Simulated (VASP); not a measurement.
# Pt in VASP: a series of runs, part 2 of 2

VASP 6.6.1. The steps go on from the part before.

### Step 3. Single point, r2SCAN (biaxial strain in the a-b plane: -2.0 %, then relaxed in part)

The input, POSCAR:

```
Pt
1.0
    1.9307081735      1.9307081735      0.0000000000
   -1.9307081735      1.9307081735      0.0000000000
    0.0000000000      0.0000000000      4.0535023674
Pt
2
Direct
    0.0000000000      0.0000000000      0.0000000000
    0.5000000000      0.5000000000      0.5000000000
```

The input, INCAR.step1:

```
SYSTEM = Pt
  ALGO = Normal
  EDIFF = 1E-4
  ENCUT = 520
  GGA = PE
  ISMEAR = 0
  LASPH = .TRUE.
  LCHARG = .FALSE.
  LREAL = .FALSE.
  LWAVE = .TRUE.
  NBANDS = 17
  NELM = 60
  PREC = Accurate
  SIGMA = 0.1
```

The input, INCAR.step2:

```
SYSTEM = Pt
  ALGO = Normal
  EDIFF = 1E-6
  ENCUT = 520
  ISIF = 2
  ISMEAR = 0
  ISTART = 1
  LASPH = .TRUE.
  LCHARG = .FALSE.
  LMIXTAU = .TRUE.
  LREAL = .FALSE.
  LWAVE = .FALSE.
  METAGGA = R2SCAN
  NBANDS = 17
  NELM = 60
  PREC = Accurate
  SIGMA = 0.1
```

The input, KPOINTS:

```
k-points
0
G
  18 18 14
  0 0 0
```

Potentials or basis: VASP PAW PBE potentials, release 64 (Pt).

Launch:

```console
cat potpaw_PBE.64/Pt/POTCAR > POTCAR
cp INCAR.step1 INCAR
mpirun -np 1 vasp_std > vasp.out
cp INCAR.step2 INCAR
mpirun -np 1 vasp_std > vasp.out
```

OUTCAR:

```text
SYSTEM = Pt
   EDIFF = 1E-6
   ENCUT = 520
   ISIF = 2
   ISMEAR = 0
   ISTART = 1
   LASPH = .TRUE.
   LREAL = .FALSE.
   METAGGA = R2SCAN
   NELM = 60
   PREC = Accurate

 ion  position               nearest neighbor table
   1  0.000  0.000  0.000-   2 2.80   2 2.80   2 2.80   2 2.80   2 2.80   2 2.80   2 2.80   2 2.80

   2  0.500  0.500  0.500-   1 2.80   1 2.80   1 2.80   1 2.80   1 2.80   1 2.80   1 2.80   1 2.80

  LATTYP: Found a simple tetragonal cell.
 ALAT       =     2.7304336839
 C/A-ratio  =     1.4845635663

  Lattice vectors:

 A1 = (   1.9307081735,   1.9307081735,   0.0000000000)
 A2 = (  -1.9307081735,   1.9307081735,   0.0000000000)
 A3 = (   0.0000000000,   0.0000000000,   4.0535023674)

Analysis of symmetry for initial positions (statically):
=====================================================================
 Subroutine PRICEL returns following result:

  LATTYP: Found a body centered tetragonal cell.
 ALAT       =     2.7304336839
 C/A-ratio  =     1.4845635663

  Lattice vectors:

 A1 = (   1.9307081735,   0.0000000000,  -2.0267511837)
 A2 = (  -1.9307081735,   0.0000000000,  -2.0267511837)
 A3 = (   0.0000000000,   1.9307081735,   2.0267511837)

   2 primitive cells build up your supercell.

 Routine SETGRP: Setting up the symmetry group for a
 simple tetragonal supercell.

 Subroutine GETGRP returns: Found 16 space group operations
 (whereof 16 operations were pure point group operations)
 out of a pool of 16 trial point group operations.

The static configuration has the point symmetry D_4h.

Analysis of symmetry for dynamics (positions and initial velocities):
=====================================================================
 Subroutine PRICEL returns following result:

  LATTYP: Found a body centered tetragonal cell.
 ALAT       =     2.7304336839
 C/A-ratio  =     1.4845635663

  Lattice vectors:

 A1 = (   1.9307081735,   0.0000000000,  -2.0267511837)
 A2 = (  -1.9307081735,   0.0000000000,  -2.0267511837)
 A3 = (   0.0000000000,   1.9307081735,   2.0267511837)

   2 primitive cells build up your supercell.

 Routine SETGRP: Setting up the symmetry group for a
 simple tetragonal supercell.

 Subroutine GETGRP returns: Found 16 space group operations
 (whereof 16 operations were pure point group operations)
 out of a pool of 16 trial point group operations.

The dynamic configuration has the point symmetry D_4h.

 Subroutine INISYM returns: Found 16 space group operations
 (whereof 16 operations are pure point group operations),
 and found     2 'primitive' translations

----------------------------------------------------------------------------------------

                                     Primitive cell

  volume of cell :      15.1100

  direct lattice vectors                    reciprocal lattice vectors
     1.930708174  0.000000000 -2.026751184     0.258972333  0.258972333 -0.246700238
    -1.930708174  0.000000000 -2.026751184    -0.258972333  0.258972333 -0.246700238
     0.000000000  1.930708174  2.026751184     0.000000000  0.517944666  0.000000000

  length of vectors
     2.799170308  2.799170308  2.799170308     0.441581641  0.441581641  0.517944666

[... 26 lines left out ...]
     0.000000000  0.000000000  0.000000000

 Subroutine IBZKPT returns following result:
 ===========================================

 Found    440 irreducible k-points:

 Following reciprocal coordinates:
            Coordinates               Weight
  0.000000  0.000000  0.000000      1.000000
  0.055556  0.000000  0.000000      4.000000
  0.111111  0.000000  0.000000      4.000000
  0.166667  0.000000  0.000000      4.000000
  0.222222  0.000000  0.000000      4.000000
  0.277778  0.000000  0.000000      4.000000
[... 16 lines left out ...]
  0.277778  0.111111  0.000000      8.000000
  0.333333  0.111111  0.000000      8.000000
 [... further k-points ...]
   k-points           NKPTS =    440   k-points in BZ     NKDIM =    440   number of bands    NBANDS=     17
   number of dos      NEDOS =    301   number of ions     NIONS =      2
   total plane-waves  NPLWV =  12000
   dimension x,y,z NGX =    20 NGY =   20 NGZ =   30
   dimension x,y,z NGXF=    40 NGYF=   40 NGZF=   60
   ions per type =               2
   NGX,Y,Z   is equivalent  to a cutoff of  12.18, 12.18, 12.30 a.u.
   NGXF,Y,Z  is equivalent  to a cutoff of  24.35, 24.35, 24.61 a.u.
 SYSTEM =  Pt
   PREC   = accura    normal or accurate (medium, high low for compatibility)
   ISTART =      1    job   : 0-new  1-cont  2-samecut
   ICHARG =      0    charge: 1-file 2-atom 10-const
   ISPIN  =      1    spin polarized calculation?
   LNONCOLLINEAR =      F non collinear calculations
   LSORBIT =      F    spin-orbit coupling
   LASPH  =      T    aspherical Exc in radial PAW
   ENCUT  =  520.0 eV  38.22 Ry    6.18 a.u.   5.08  5.08  7.54*2*pi/ulx,y,z
   NELM   =     60;   NELMIN=  2; NELMDL=  0     # of ELM steps
   EDIFF  = 0.1E-05   stopping-criterion for ELM
   LREAL  =      F    real-space projection
   EDIFFG = 0.1E-04   stopping-criterion for IOM
   NSW    =      0    number of steps for IOM
   IBRION =     -1    ionic relax: 0-MD 1-quasi-New 2-CG
   NFREE  =      0    steps in history (QN), initial steepest desc. (CG)
   ISIF   =      2    stress and relaxation
   ISYM   =      2    0-nonsym 1-usesym 2-fastsym
   POTIM  = 0.5000    time-step for ionic-motion
   TEBEG  =    0.0;   TEEND  =   0.0 temperature during run
   PSTRESS=    0.0 pullay stress
   NELECT =      20.0000    total number of electrons
   NUPDOWN=      -1.0000    fix difference up-down
   EMIN   =  10.00;   EMAX   =-10.00  energy-range for DOS
   EFERMI =   0.00;   METHOD = LEGACY
   ISMEAR =     0;   SIGMA  =   0.10  broadening in eV -4-tet -1-fermi 0-gaus
   EFERMI_NEDOS =   21; number of points for ismear=-14 and -15
   IALGO  =     38    algorithm
   IMIX   =      4    mixing-type and parameters
     AMIX     =   0.40;   BMIX     =  1.00
     AMIX_MAG =   1.60;   BMIX_MAG =  1.00
  volume/ion in A,a.u.               =      15.11       101.97
  Fermi-wavevector in a.u.,A,eV,Ry     =   1.426659  2.695995 27.692709  2.035357
  Thomas-Fermi vector in A             =   2.546913
   LORBIT       =      0    0 simple, 1 ext, 2 COOP (PROOUT), +10 PAW based schemes
   METAGGA = R2SCAN    functional components
   LHFCALC =     F    Hartree Fock is set to
   AEXX    =    0.0000 exact exchange contribution
   IVDW    =     0    specifies the selected vdW correction
   LEPSILON=     F    determine dielectric tensor
   LRPA    =     F    only Hartree local field effects (RPA)
 non-spin polarized calculation
 Gauss-broadening in eV      SIGMA  =   0.10
  energy-cutoff  :      520.00
  volume of cell :       30.22
 maximum number of plane-waves:       834
   NGX = 11   NGY = 11   NGZ = 15

 number of electron      19.9999994 magnetization

 Free energy of the ion-electron system (eV)
  ---------------------------------------------------
  ext. energy  EPLUGINS =         0.00000000
  ---------------------------------------------------
  free energy    TOTEN  =      -102.98799516 eV

  energy without entropy =     -102.97121482  energy(sigma->0) =     -102.97960499

 E-fermi :  10.9668     XC(G=0): -14.6195

 val. band max:       10.9665259991   @ k =   0.1111   0.0000   0.2857
 cond. band min:      10.9676527912   @ k =   0.2222   0.0000   0.3571
 fundamental gap:      0.0011267921
 Fermi energy:        10.9667589975

 k-point     1 :       0.0000    0.0000    0.0000
  band No.  band energies     occupation
      1       0.5067      2.00000
      2       3.6500      2.00000
      3       4.1337      2.00000
      4       6.6906      2.00000
      5       7.2877      2.00000
      6       7.2877      2.00000
[... 457 lines left out ...]
      4       6.0273      2.00000
      5       6.5554      2.00000
      6       7.1926      2.00000
[... 9 lines left out ...]
     16      26.8723      0.00000
     17      27.9700      0.00000

 [... further k-points ...]

------------------------ aborting loop because EDIFF is reached ----------------------------------------

  FORCE on cell =-STRESS in cart. coord.  units (eV):
  Direction    XX          YY          ZZ          XY          YZ          ZX
  --------------------------------------------------------------------------------------
  -------------------------------------------------------------------------------------
  Total        1.1828539      1.1828539      0.1360262      0.0000000     -0.0000000      0.0000000
  in kB       62.7116184     62.7116184      7.2117275      0.0000000     -0.0000000      0.0000000
  external PRESSURE =      44.2116548 kB  Pullay stress =       0.0000000 kB

 VOLUME and BASIS-vectors are now :
 -----------------------------------------------------------------------------
  energy-cutoff  :      520.00
  volume of cell :       30.22
      direct lattice vectors                 reciprocal lattice vectors
     1.930708174  1.930708174  0.000000000     0.258972333  0.258972333  0.000000000
    -1.930708174  1.930708174  0.000000000    -0.258972333  0.258972333  0.000000000
     0.000000000  0.000000000  4.053502367     0.000000000  0.000000000  0.246700238

 POSITION                                       TOTAL-FORCE (eV/Angst)
 -----------------------------------------------------------------------------------
      0.00000      0.00000      0.00000         0.000000     -0.000000     -0.000000
      0.00000      1.93071      2.02675        -0.000000      0.000000      0.000000
 -----------------------------------------------------------------------------------
    total drift:                               -0.000000      0.000000      0.000000

  FREE ENERGIE OF THE ION-ELECTRON SYSTEM (eV)
  ---------------------------------------------------
  free  energy   TOTEN  =      -102.9879951556 eV

  energy  without entropy=     -102.9712148210  energy(sigma->0) =     -102.97960499
```

Wall time 14 min (1 thread of Intel Xeon 8259CL, shared host); peak memory 0.29 GiB.

What came out:

```yaml
Free_energy: -102.9880 eV
Pressure: 4.4 GPa
Band_gap_on_the_k_mesh: zero (bands 10 and 11 overlap by 1.85 eV)
```

Levels at points of the mesh, in eV from the Fermi level:
```tsv
k point	band 7	band 8	band 9	band 10	band 11	band 12	band 13	band 14
(0.00, 0.00, 0.00)	-2.09	-1.40	-0.01	0.50	0.50	1.34	8.48	12.65
(0.50, 0.00, 0.00)	-2.60	-2.60	-1.61	-1.61	2.31	2.31	10.70	10.70
(0.50, 0.50, 0.00)	0.27	0.27	0.82	0.82	2.30	2.30	9.80	9.80
(0.00, 0.00, 0.50)	-2.01	-2.01	-2.01	-2.01	-0.74	-0.74	18.17	18.17
(0.50, 0.00, 0.50)	-0.27	-0.27	-0.10	-0.10	0.18	0.18	6.18	6.18
(0.50, 0.50, 0.50)	-2.14	-2.14	0.82	0.82	8.11	8.11	8.60	8.60
```

Caveat: the cell differs from its parent crystal (biaxial strain in the a-b plane: -2.0 %, then relaxed in part); the stress differs along the axes, from 1 to 6 GPa; the PAW data sets were made with another functional, which shifts forces and pressure a little; spin-orbit coupling is left out, which moves the levels of the heavy elements.

### Step 4. Single point, r2SCAN (biaxial strain in the a-b plane: -1.0 %, then relaxed in part)

The input, POSCAR:

```
Pt
1.0
    1.9504092773      1.9504092773      0.0000000000
   -1.9504092773      1.9504092773      0.0000000000
    0.0000000000      0.0000000000      3.9980853362
Pt
2
Direct
    0.0000000000      0.0000000000      0.0000000000
    0.5000000000      0.5000000000      0.5000000000
```

The input, INCAR.step1:

```
PREC     = Accurate       # precision mode
ENCUT    = 520            # plane-wave cutoff, eV
ISMEAR   = 0              # smearing method
SIGMA    = 0.1            # smearing width, eV
LREAL    = F              # projectors in reciprocal space
LASPH    = T              # aspherical terms in the spheres
NELM     = 100            # most SCF steps
NBANDS   = 17             # bands
GGA      = PE             # functional
ALGO     = Normal         # electronic algorithm
EDIFF    = 1E-4           # SCF threshold, eV
LWAVE    = T              # write WAVECAR
LCHARG   = F              # write CHGCAR
```

The input, INCAR.step2:

```
PREC     = Accurate       # precision mode
ENCUT    = 520            # plane-wave cutoff, eV
EDIFF    = 1E-6           # SCF threshold, eV
ISMEAR   = 0              # smearing method
SIGMA    = 0.1            # smearing width, eV
LREAL    = F              # projectors in reciprocal space
LASPH    = T              # aspherical terms in the spheres
NELM     = 100            # most SCF steps
ALGO     = Normal         # electronic algorithm
ISIF     = 2              # what is computed and relaxed
LWAVE    = F              # write WAVECAR
LCHARG   = T              # write CHGCAR
METAGGA  = R2SCAN         # meta-GGA
LMIXTAU  = T            
LELF     = T              # ELF
LVHAR    = T            
NBANDS   = 17             # bands
ISTART   = 1
```

The input, KPOINTS:

```
regular mesh
0
Gamma
  18 18 14
```

Launch:

```console
cat potpaw_PBE.64/Pt/POTCAR > POTCAR
cp INCAR.step1 INCAR
mpirun -np 1 vasp_std > vasp.out
cp INCAR.step2 INCAR
mpirun -np 1 vasp_std > vasp.out
```

Wall time 13 min (1 thread of Intel Xeon 8259CL, shared host); peak memory 0.31 GiB.

Results (log left out):

- Free energy: -103.0040 eV
- Pressure: 2.3 GPa
- Band gap on the k mesh: zero (bands 10 and 11 overlap by 1.80 eV)

Stress tensor (GPa, compression positive):
```
3.07 0.00 0.00
0.00 3.07 0.00
0.00 0.00 0.70
```

Levels at points of the mesh, in eV from the Fermi level:
| k point | band 6 | band 7 | band 8 | band 9 | band 10 | band 11 | band 12 | band 13 | band 14 | band 15 |
| --- | --- | --- | --- | --- | --- | --- | --- | --- | --- | --- |
| (0.00, 0.00, 0.00) | -3.75 | -1.90 | -1.56 | -0.04 | 0.50 | 0.50 | 1.65 | 8.82 | 12.31 | 12.31 |
| (0.50, 0.00, 0.00) | -4.28 | -2.62 | -2.62 | -1.68 | -1.68 | 2.12 | 2.12 | 10.97 | 10.97 | 13.29 |
| (0.50, 0.50, 0.00) | -0.07 | 0.39 | 0.39 | 0.66 | 0.66 | 2.14 | 2.14 | 9.48 | 9.48 | 11.78 |
| (0.00, 0.00, 0.50) | -3.22 | -2.08 | -2.08 | -2.08 | -2.08 | -0.84 | -0.84 | 18.01 | 18.01 | 18.01 |
| (0.50, 0.00, 0.50) | -3.81 | -0.26 | -0.26 | -0.04 | -0.04 | 0.10 | 0.10 | 6.10 | 6.10 | 15.14 |
| (0.50, 0.50, 0.50) | -4.62 | -2.10 | -2.10 | 0.66 | 0.66 | 7.77 | 7.77 | 8.61 | 8.61 | 8.61 |

Caveat: the cell differs from its parent crystal (biaxial strain in the a-b plane: -1.0 %, then relaxed in part); the PAW data sets were made with another functional, which shifts forces and pressure a little; spin-orbit coupling is left out, which moves the levels of the heavy elements.

### Step 5. Single point, r2SCAN (equal strain along all axes, cell held: -3.0 %)

The input, POSCAR:

```
Pt
1.0
    1.9110070698      1.9110070698      0.0000000000
   -1.9110070698      1.9110070698      0.0000000000
    0.0000000000      0.0000000000      3.8220141395
Pt
2
Direct
    0.0000000000      0.0000000000      0.0000000000
    0.5000000000      0.5000000000      0.5000000000
```

The input, INCAR.step1:

```
SYSTEM = Pt
ALGO = Normal ; EDIFF = 1E-4
ENCUT = 520 ; GGA = PE
ISMEAR = 0 ; LASPH = .True.
LCHARG = .False. ; LREAL = .False.
LWAVE = .True. ; NBANDS = 17
NELM = 80 ; PREC = Accurate
SIGMA = 0.1
```

The input, INCAR.step2:

```
SYSTEM = Pt
ALGO = Normal ; EDIFF = 1E-6
ENCUT = 520 ; ISIF = 2
ISMEAR = 0 ; ISTART = 1
LASPH = .True. ; LCHARG = .False.
LMIXTAU = .True. ; LREAL = .False.
LWAVE = .False. ; METAGGA = R2SCAN
NBANDS = 17 ; NELM = 80
PREC = Accurate ; SIGMA = 0.1
```

The input, KPOINTS:

```
k-points
0
Gamma
  18 18 14
  0 0 0
```

Launch:

```console
cat potpaw_PBE.64/Pt/POTCAR > POTCAR
cp INCAR.step1 INCAR
mpirun -np 1 vasp_std > vasp.out
cp INCAR.step2 INCAR
mpirun -np 1 vasp_std > vasp.out
```

Run time: 5.2 min. Hardware: 1 thread of Intel Xeon Platinum 8488C (Sapphire Rapids), shared host; peak memory 0.28 GiB.

Results (log left out):

| Property | Result |
| --- | --- |
| Free energy | -102.7519 eV |
| Pressure | 33.0 GPa |
| Band gap on the k mesh | zero (bands 10 and 11 overlap by 2.01 eV) |

Levels at points of the mesh, in eV from the Fermi level:
```
           k point  band 7  band 8  band 9  band 10  band 11  band 12  band 13  band 14
(0.00, 0.00, 0.00)   -1.97   -1.97   -0.04     0.61     0.61     1.80    10.27    12.29
(0.50, 0.00, 0.00)   -3.08   -3.08   -2.04    -2.04     2.19     2.19    11.94    11.94
(0.50, 0.50, 0.00)    0.61    0.61    0.61     0.61     1.80     1.80    10.27    10.27
(0.00, 0.00, 0.50)   -2.51   -2.51   -2.51    -2.51    -1.07    -1.07    18.75    18.75
(0.50, 0.00, 0.50)   -0.63   -0.63    0.05     0.05     0.05     0.05     6.82     6.82
(0.50, 0.50, 0.50)   -2.42   -2.42    0.62     0.62     8.13     8.13     9.14     9.14
```

Caveat: the cell differs from its parent crystal (equal strain along all axes, cell held: -3.0 %); the cell stands under pressure; the PAW data sets were made with another functional, which shifts forces and pressure a little; spin-orbit coupling is left out, which moves the levels of the heavy elements.

### Step 6. Single point, r2SCAN (equal strain along all axes, cell held: -2.0 %)

The input, POSCAR:

```
Pt
1.0
    1.9307081736      1.9307081736      0.0000000000
   -1.9307081736      1.9307081736      0.0000000000
    0.0000000000      0.0000000000      3.8614163472
Pt
2
Direct
    0.0000000000      0.0000000000      0.0000000000
    0.5000000000      0.5000000000      0.5000000000
```

The input, INCAR.step1:

```
ALGO = Normal
EDIFF = 1E-4
ENCUT = 520
GGA = PE
ISMEAR = 0
LASPH = True
LCHARG = False
LREAL = False
LWAVE = True
NBANDS = 17
NELM = 80
PREC = Accurate
SIGMA = 0.1
```

The input, INCAR.step2:

```
ALGO = Normal
EDIFF = 1E-6
ENCUT = 520
ISIF = 2
ISMEAR = 0
ISTART = 1
LASPH = True
LCHARG = False
LMIXTAU = True
LREAL = False
LWAVE = False
METAGGA = R2SCAN
NBANDS = 17
NELM = 80
PREC = Accurate
SIGMA = 0.1
```

The input, KPOINTS:

```
k-points
0
Gamma
  18 18 14
```

Potentials or basis: VASP PAW PBE potentials, release 64 (Pt).

Launch:

```console
cat potpaw_PBE.64/Pt/POTCAR > POTCAR
cp INCAR.step1 INCAR
mpirun -np 1 vasp_std > vasp.out
cp INCAR.step2 INCAR
mpirun -np 1 vasp_std > vasp.out
```

Wall time 5.4 min (1 thread of Intel Xeon Platinum 8488C (Sapphire Rapids), shared host); peak memory 0.28 GiB.

Results (log left out):

- Free energy: -102.8968 eV
- Pressure: 20.4 GPa
- Band gap on the k mesh: zero (bands 10 and 11 overlap by 1.90 eV)

Levels at points of the mesh, in eV from the Fermi level:
```tsv
k point	band 8	band 9	band 10	band 11	band 12	band 13
(0.00, 0.00, 0.00)	-1.88	-0.05	0.58	0.58	1.86	9.89
(0.50, 0.00, 0.00)	-2.92	-1.93	-1.93	2.10	2.10	11.71
(0.50, 0.50, 0.00)	0.58	0.58	0.58	1.86	1.86	9.89
(0.00, 0.00, 0.50)	-2.38	-2.38	-2.38	-1.02	-1.02	18.45
(0.50, 0.00, 0.50)	-0.50	0.04	0.04	0.04	0.04	6.55
(0.50, 0.50, 0.50)	-2.29	0.58	0.58	7.89	7.89	8.96
```

Caveat: the cell differs from its parent crystal (equal strain along all axes, cell held: -2.0 %); the cell stands under pressure; the PAW data sets were made with another functional, which shifts forces and pressure a little; spin-orbit coupling is left out, which moves the levels of the heavy elements.

### Step 7. Summary

| cell | gap on the mesh (eV) | pressure (GPa) |
| --- | --- | --- |
| a = 2.758, b = 2.758, c = 3.964 Å, 2 atoms | none | 4.7 |
| a = 2.730, b = 2.730, c = 4.054 Å, 2 atoms | none | 4.4 |
| a = 2.758, b = 2.758, c = 3.998 Å, 2 atoms | none | 2.3 |
| a = 2.703, b = 2.703, c = 3.822 Å, 2 atoms | none | 33.0 |
| a = 2.730, b = 2.730, c = 3.861 Å, 2 atoms | none | 20.4 |

Alike in all rows: task single point; level r2SCAN; potentials or basis VASP PAW PBE potentials, release 64 (Pt); no spin polarisation; k mesh 18 × 18 × 14; cutoff (eV) 520; smearing gaussian 0.1 eV.

Caveats: the PAW data sets were made with another functional, which shifts forces and pressure a little; spin-orbit coupling is left out, which moves the levels of the heavy elements; the cell stands under pressure (at least some runs); the stress differs along the axes, from 1 to 6 GPa (at least some runs).

Total energies depend on the potentials used, so only differences within one code and one set of settings carry meaning.
